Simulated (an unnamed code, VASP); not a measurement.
## Sc2InAs3 in VASP and in the unnamed code

```xyz
12
Lattice="6.7778 0.0000 0.0000 -3.3889 5.8698 0.0000 0.0000 0.0000 6.7177" Properties=species:S:1:pos:R:3 pbc="T T T"
Sc    0.0000    3.9132   -0.0003
Sc    3.3889    1.9566    3.3585
Sc    3.3889    1.9566    0.0003
Sc    0.0000    3.9132    3.3592
In    0.0000    0.0000    0.0000
In    0.0000    0.0000    3.3589
As   -0.9740    5.8694    1.6794
As    1.2078    2.0912    5.0383
As   -1.2071    2.0915    1.6794
As    4.3629    0.0004    5.0383
As    2.1812    3.7786    1.6794
As    4.5961    3.7782    5.0383
```

Change from the starting cell: species swapped into the LaSi2Ru3 type (P6_3/m, No. 176).

Alike in both runs: functional PBE; k mesh 3 × 3 × 2; occupations gaussian, width 0.1 eV; no spin polarisation.

The unnamed code relaxed the structure, and its values are those at the end. VASP's run is a single point on that final structure, the one shown.

|  | VASP | unnamed code |
| --- | --- | --- |
| version | VASP 6.6.1 | unnamed code |
| potentials or method | VASP PAW PBE potentials, release 64 (Sc_sv, In_d, As) | scalar-relativistic, plane waves, PAW |
| plane-wave cutoff (eV) | 520 | 420 |
| valence electrons in the cell | 100 | 160 |

```tsv
	VASP	unnamed code	unnamed code less VASP
gap on the k mesh at the Fermi level (eV)	none	none	-
pressure (GPa)	0.2	0.1	-0.18
```

A gap of «none» marks a metal or a gap that the smearing closes. With one functional, cell and mesh, what is left measures potentials, basis and numerics. VASP's potentials hold 100 valence electrons a cell and the unnamed code's 160, so a difference there can come from the potentials and not from the codes.

The k mesh is coarse, so the values compare programs but aren't converged.

Run times:

|  | VASP | unnamed code |
| --- | --- | --- |
| wall time | not given | 136 s |
| run on | 1 core | 1 thread |
| processor | Intel Xeon Platinum 8488C (Sapphire Rapids) | Arm Neoverse V2 |
| launch command | `mpirun -np 1 vasp_std > vasp.out` | `dft run input.yaml --threads 1 --pin off --max-ram 2560MiB --backend cpu --events-out ev --progress --plain --runs-dir out` |

Each run was timed once on a shared host, so it is rough. The unnamed code's time covers its whole relaxation, of 14 steps. The unnamed code was a development build.
